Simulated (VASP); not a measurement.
# N (P2_13) in VASP: relaxation of cell and atoms with PBEsol

Aim: the relaxation of cell and atoms of N with PBEsol.

All numbers are computed with VASP 6.6.1; they aren't measurements. Logs are shortened: lines on timing, memory, paths and dates and some standing lists are left out, and cuts for length are marked.

### 1 The cell of the first run

Symmetry: P2_13, No. 198, cubic system. The conventional cell has a = 5.649 Å, b = 5.649 Å, c = 5.649 Å, α = 90.00°, β = 90.00°, γ = 90.00°. N (site symmetry 3) has 12 N at 3.78 to 4.25 Å within 5.0 Å.

### 2 Relaxation of cell and atoms, PBEsol

Input file INCAR:

```
ALGO     = Normal         # electronic algorithm
EDIFF    = 1E-7           # SCF threshold, eV
EDIFFG   = -0.005         # ionic threshold
ENCUT    = 600            # plane-wave cutoff, eV
GGA      = PS             # functional
IBRION   = 2              # ionic algorithm
ISIF     = 3              # what is computed and relaxed
ISMEAR   = 0              # smearing method
LASPH    = T              # aspherical terms in the spheres
LCHARG   = F              # write CHGCAR
LREAL    = F              # projectors in reciprocal space
LWAVE    = F              # write WAVECAR
NELM     = 100            # most SCF steps
NSW      = 100            # ionic steps
PREC     = Accurate       # precision mode
SIGMA    = 0.1            # smearing width, eV
```

Input file KPOINTS:

```
k-points
0
Gamma
  8 8 8
```

Input file POSCAR:

```
N
1.0
    5.6490000000      0.0000000000      0.0000000000
    0.0000000000      5.6490000000      0.0000000000
    0.0000000000      0.0000000000      5.6490000000
N
4
Direct
    0.0300000000      0.0300000000      0.0300000000
    0.4700000000      0.9700000000      0.5300000000
    0.5300000000      0.4700000000      0.9700000000
    0.9700000000      0.5300000000      0.4700000000
```

Potentials or basis: VASP PAW PBE potentials, release 64 (N).

The run is started by

```sh
cat potpaw_PBE.64/N/POTCAR > POTCAR
mpirun -np 1 vasp_std > vasp.out
```

OUTCAR:

```text
EDIFF = 1E-7
   EDIFFG = -0.005
   ENCUT = 600
   GGA = PS
   IBRION = 2
   ISIF = 3
   ISMEAR = 0
   LASPH = T
   LREAL = F
   NELM = 100
   NSW = 100
   PREC = Accurate

 ion  position               nearest neighbor table
   1  0.030  0.030  0.030-
   2  0.470  0.970  0.530-
   3  0.530  0.470  0.970-
   4  0.970  0.530  0.470-

  LATTYP: Found a simple cubic cell.
 ALAT       =     5.6490000000

  Lattice vectors:

 A1 = (   5.6490000000,   0.0000000000,   0.0000000000)
 A2 = (   0.0000000000,   5.6490000000,   0.0000000000)
 A3 = (   0.0000000000,   0.0000000000,   5.6490000000)

Analysis of symmetry for initial positions (statically):
=====================================================================
 Subroutine PRICEL returns:
 Original cell was already a primitive cell.

 Routine SETGRP: Setting up the symmetry group for a
 simple cubic supercell.

 Subroutine GETGRP returns: Found 12 space group operations
 (whereof  3 operations were pure point group operations)
 out of a pool of 48 trial point group operations.

The static configuration has the point symmetry C_3 .
 The point group associated with its full space group is T   .

Analysis of symmetry for dynamics (positions and initial velocities):
=====================================================================
 Subroutine PRICEL returns:
 Original cell was already a primitive cell.

 Routine SETGRP: Setting up the symmetry group for a
 simple cubic supercell.

 Subroutine GETGRP returns: Found 12 space group operations
 (whereof  3 operations were pure point group operations)
 out of a pool of 48 trial point group operations.

The dynamic configuration has the point symmetry C_3 .
 The point group associated with its full space group is T   .

 Subroutine INISYM returns: Found 12 space group operations
 (whereof  3 operations are pure point group operations),
 and found     1 'primitive' translations

----------------------------------------------------------------------------------------

                                     Primitive cell

  volume of cell :     180.2664

  direct lattice vectors                    reciprocal lattice vectors
     5.649000000  0.000000000  0.000000000     0.177022482  0.000000000  0.000000000
     0.000000000  5.649000000  0.000000000     0.000000000  0.177022482  0.000000000
     0.000000000  0.000000000  5.649000000     0.000000000  0.000000000  0.177022482

  length of vectors
     5.649000000  5.649000000  5.649000000     0.177022482  0.177022482  0.177022482

  position of ions in fractional coordinates (direct lattice)
     0.030000000  0.030000000  0.030000000
     0.470000000  0.970000000  0.530000000
     0.530000000  0.470000000  0.970000000
     0.970000000  0.530000000  0.470000000

  ion indices of the primitive-cell ions
   primitive index   ion index
                 1           1
                 2           2
                 3           3
                 4           4

----------------------------------------------------------------------------------------

 KPOINTS: k-points

Automatic generation of k-mesh.
 Grid dimensions read from file:
 generate k-points for:    8    8    8

 Generating k-lattice:

  Cartesian coordinates                     Fractional coordinates (reciprocal lattice)
     0.022127810  0.000000000  0.000000000     0.125000000  0.000000000  0.000000000
     0.000000000  0.022127810  0.000000000     0.000000000  0.125000000  0.000000000
     0.000000000  0.000000000  0.022127810     0.000000000  0.000000000  0.125000000

  Length of vectors
     0.022127810  0.022127810  0.022127810

  Shift w.r.t. Gamma in fractional coordinates (k-lattice)
     0.000000000  0.000000000  0.000000000

 Subroutine IBZKPT returns following result:
 ===========================================

 Found     45 irreducible k-points:

 Following reciprocal coordinates:
            Coordinates               Weight
  0.000000  0.000000  0.000000      1.000000
  0.125000  0.000000  0.000000      6.000000
  0.250000  0.000000  0.000000      6.000000
  0.375000  0.000000  0.000000      6.000000
  0.500000  0.000000  0.000000      3.000000
  0.125000  0.125000  0.000000     12.000000
[... 16 lines left out ...]
  0.250000  0.125000  0.125000     24.000000
  0.375000  0.125000  0.125000     24.000000
 [... further k-points ...]
   k-points           NKPTS =     45   k-points in BZ     NKDIM =     45   number of bands    NBANDS=     14
   number of dos      NEDOS =    301   number of ions     NIONS =      4
   total plane-waves  NPLWV = 110592
   dimension x,y,z NGX =    48 NGY =   48 NGZ =   48
   dimension x,y,z NGXF=    96 NGYF=   96 NGZF=   96
   ions per type =               4
   NGX,Y,Z   is equivalent  to a cutoff of  14.13, 14.13, 14.13 a.u.
   NGXF,Y,Z  is equivalent  to a cutoff of  28.25, 28.25, 28.25 a.u.
 SYSTEM =  unknown system
   PREC   = accura    normal or accurate (medium, high low for compatibility)
   ISTART =      0    job   : 0-new  1-cont  2-samecut
   ICHARG =      2    charge: 1-file 2-atom 10-const
   ISPIN  =      1    spin polarized calculation?
   LNONCOLLINEAR =      F non collinear calculations
   LSORBIT =      F    spin-orbit coupling
   LASPH  =      T    aspherical Exc in radial PAW
   ENCUT  =  600.0 eV  44.10 Ry    6.64 a.u.  11.28 11.28 11.28*2*pi/ulx,y,z
   NELM   =    100;   NELMIN=  2; NELMDL= -5     # of ELM steps
   EDIFF  = 0.1E-06   stopping-criterion for ELM
   LREAL  =      F    real-space projection
   EDIFFG = -.5E-02   stopping-criterion for IOM
   NSW    =    100    number of steps for IOM
   IBRION =      2    ionic relax: 0-MD 1-quasi-New 2-CG
   NFREE  =      1    steps in history (QN), initial steepest desc. (CG)
   ISIF   =      3    stress and relaxation
   ISYM   =      2    0-nonsym 1-usesym 2-fastsym
   POTIM  = 0.5000    time-step for ionic-motion
   TEBEG  =    0.0;   TEEND  =   0.0 temperature during run
   PSTRESS=    0.0 pullay stress
   NELECT =      20.0000    total number of electrons
   NUPDOWN=      -1.0000    fix difference up-down
   EMIN   =  10.00;   EMAX   =-10.00  energy-range for DOS
   EFERMI =   0.00;   METHOD = LEGACY
   ISMEAR =     0;   SIGMA  =   0.10  broadening in eV -4-tet -1-fermi 0-gaus
   EFERMI_NEDOS =   21; number of points for ismear=-14 and -15
   IALGO  =     38    algorithm
   IMIX   =      4    mixing-type and parameters
     AMIX     =   0.40;   BMIX     =  1.00
     AMIX_MAG =   1.60;   BMIX_MAG =  1.00
  volume/ion in A,a.u.               =      45.07       304.12
  Fermi-wavevector in a.u.,A,eV,Ry     =   0.786647  1.486547  8.419470  0.618814
  Thomas-Fermi vector in A             =   1.891228
   LORBIT       =      0    0 simple, 1 ext, 2 COOP (PROOUT), +10 PAW based schemes
   GGA     = PS    functional components
   LHFCALC =     F    Hartree Fock is set to
   AEXX    =    0.0000 exact exchange contribution
   IVDW    =     0    specifies the selected vdW correction
   LEPSILON=     F    determine dielectric tensor
   LRPA    =     F    only Hartree local field effects (RPA)
 conjugate gradient relaxation of ions
 non-spin polarized calculation
 Gauss-broadening in eV      SIGMA  =   0.10
  energy-cutoff  :      600.00
  volume of cell :      180.27
 maximum number of plane-waves:      6062
 NGX is ok and might be reduce to    48

--------------------------------------- Ionic step        1  -------------------------------------------

 number of electron      20.0000001 magnetization

 Free energy of the ion-electron system (eV)
  ---------------------------------------------------
  ext. energy  EPLUGINS =         0.00000000
  ---------------------------------------------------
  free energy    TOTEN  =        -2.61512903 eV

  energy without entropy =       -2.47424220  energy(sigma->0) =       -2.54468561

------------------------ aborting loop because EDIFF is reached ----------------------------------------

  FORCE on cell =-STRESS in cart. coord.  units (eV):
  Direction    XX          YY          ZZ          XY          YZ          ZX
  --------------------------------------------------------------------------------------
  -------------------------------------------------------------------------------------
  Total       -4.6023842     -4.6023842     -4.6023842     -0.0000000     -0.0000000      0.0000000
  in kB      -40.9052192    -40.9052192    -40.9052192     -0.0000000     -0.0000000      0.0000000
  external PRESSURE =     -40.9052192 kB  Pullay stress =       0.0000000 kB
[... 917 lines left out ...]
  band No.  band energies     occupation
      1     -14.8582      2.00000
      2     -13.9242      2.00000
      3     -12.9378      2.00000
      4     -12.8206      2.00000
      5      -3.7880      2.00000
      6      -3.7464      2.00000
      7      -3.0880      2.00000
      8      -2.9768      2.00000
      9      -2.5170      2.00000
     10      -1.9535      2.00000
     11      -1.3910      0.06130
     12      -1.3227      0.00455
     13      -1.0262      0.00000
     14      -0.9315      0.00000

 [... further k-points ...]

[... ionic steps 4 to 19 ...]

--------------------------------------- Ionic step       20  -------------------------------------------

 number of electron      20.0000000 magnetization

------------------------ aborting loop because EDIFF is reached ----------------------------------------

  FORCE on cell =-STRESS in cart. coord.  units (eV):
  Direction    XX          YY          ZZ          XY          YZ          ZX
  --------------------------------------------------------------------------------------
  -------------------------------------------------------------------------------------
  Total        0.0912756      0.0912756      0.0912756      0.0000000      0.0000000     -0.0000000
  in kB        5.0025201      5.0025201      5.0025201      0.0000000      0.0000000     -0.0000000
  external PRESSURE =       5.0025201 kB  Pullay stress =       0.0000000 kB
[... 61 lines left out ...]
  energy  without entropy=      -21.0924072963  energy(sigma->0) =      -21.09712961

--------------------------------------- Ionic step       22  -------------------------------------------

 number of electron      20.0000000 magnetization

 Free energy of the ion-electron system (eV)
  ---------------------------------------------------
  ext. energy  EPLUGINS =         0.00000000
  ---------------------------------------------------
  free energy    TOTEN  =       -21.10195172 eV

  energy without entropy =      -21.09249253  energy(sigma->0) =      -21.09722212

 E-fermi :   6.1861     XC(G=0): -12.6892

 val. band max:        6.0483466430   @ k =   0.3750   0.3750   0.3750
 cond. band min:       6.1998603315   @ k =   0.3750   0.3750   0.1250
 fundamental gap:      0.1515136885
 Fermi energy:         6.1860868964

 k-point     1 :       0.0000    0.0000    0.0000
  band No.  band energies     occupation
      1     -15.4995      2.00000
      2      -6.3728      2.00000
      3      -6.3728      2.00000
      4      -6.3728      2.00000
      5       1.1223      2.00000
      6       1.1223      2.00000
      7       1.1223      2.00000
      8       3.5384      2.00000
      9       3.5384      2.00000
     10       3.5384      2.00000
     11       6.6402      0.00000
     12       6.6402      0.00000
[... 424 lines left out ...]
  FREE ENERGIE OF THE ION-ELECTRON SYSTEM (eV)
  ---------------------------------------------------
  free  energy   TOTEN  =       -21.1019517170 eV

  energy  without entropy=      -21.0924925273  energy(sigma->0) =      -21.09722212

 reached required accuracy - stopping structural energy minimisation
```

It took 19 min on 1 thread of Intel Xeon Platinum 8488C (Sapphire Rapids), shared host; peak memory 0.4 GiB.

What came out:

```
Free energy                           : -21.1020 eV
Relaxed volume                        : 7.33 Å³/atom
Relaxed cell                          : a = 3.083 Å, b = 3.083 Å, c = 3.083 Å, α = 90.00°, β = 90.00°, γ = 90.00°
Space group after relaxing (to 0.1 Å) : P4_332 (No. 212)
Energy gained by relaxing             : 4621.7 meV/atom
Ionic steps                           : 22
Pressure after relaxing               : -0.1 GPa
Band gap on the k mesh                : zero (bands 10 and 11 overlap by 4.15 eV)
```

The path:
```csv
step,energy change (eV),largest force (eV/Å),pressure (GPa),volume (Å³)
1,0.0000,0.3728,-4.09,180.27
2,-0.9357,0.5199,-6.30,151.88
3,-5.9570,1.1982,-20.01,84.88
4,-6.2609,2.9564,394.36,15.88
5,-9.2209,1.4823,-29.86,62.44
6,-15.3300,2.0430,-22.71,34.02
7,-15.0114,2.1022,61.03,23.81
8,-15.7724,2.0629,-2.16,29.52
9,-15.7696,2.0674,8.55,28.08
10,-16.0160,2.3067,61.13,23.84
11,-16.0594,2.3426,43.62,24.96
12,-16.7174,2.1384,44.51,24.95
13,-17.9001,0.4629,44.69,24.92
14,-17.9442,0.0747,44.91,24.91
15,-18.4191,0.0935,13.25,27.65
16,-18.4806,0.1042,-2.76,29.71
17,-18.4843,0.1024,-0.10,29.32
18,-18.4842,0.1019,0.55,29.23
19,-18.4850,0.0829,0.54,29.23
20,-18.4866,0.0258,0.50,29.23
21,-18.4867,0.0005,0.48,29.24
22,-18.4868,0.0001,-0.09,29.32
```

Final structure:
```yaml
crystal:
  lattice:
    - [3.08345, 0.00000, 0.00000]
    - [0.00000, 3.08345, 0.00000]
    - [0.00000, 0.00000, 3.08345]
  atoms:
    - { symbol: N, position: [0.12500, 0.12500, 0.12500] }
    - { symbol: N, position: [0.37500, 0.87500, 0.62500] }
    - { symbol: N, position: [0.62500, 0.37500, 0.87500] }
    - { symbol: N, position: [0.87500, 0.62500, 0.37500] }
```

Levels at points of the mesh, in eV from the Fermi level:
```tsv
k point	band 8	band 9	band 10	band 11	band 12	band 13
(0.00, 0.00, 0.00)	-2.65	-2.65	-2.65	0.45	0.45	2.61
(0.50, 0.00, 0.00)	-5.68	-0.93	-0.93	1.56	1.56	3.07
(0.50, 0.50, 0.00)	-2.81	-2.70	-2.70	-1.04	-1.04	5.15
(0.50, 0.50, 0.50)	-8.17	3.11	3.11	3.11	3.11	3.75
```

Caveat: the volume moved by over 15 % at a fixed basis, so the end points are rough; the PAW data sets were made with another functional, which shifts forces and pressure a little.

The gap in the log of VASP goes by the Fermi energy; the results here count the filled bands.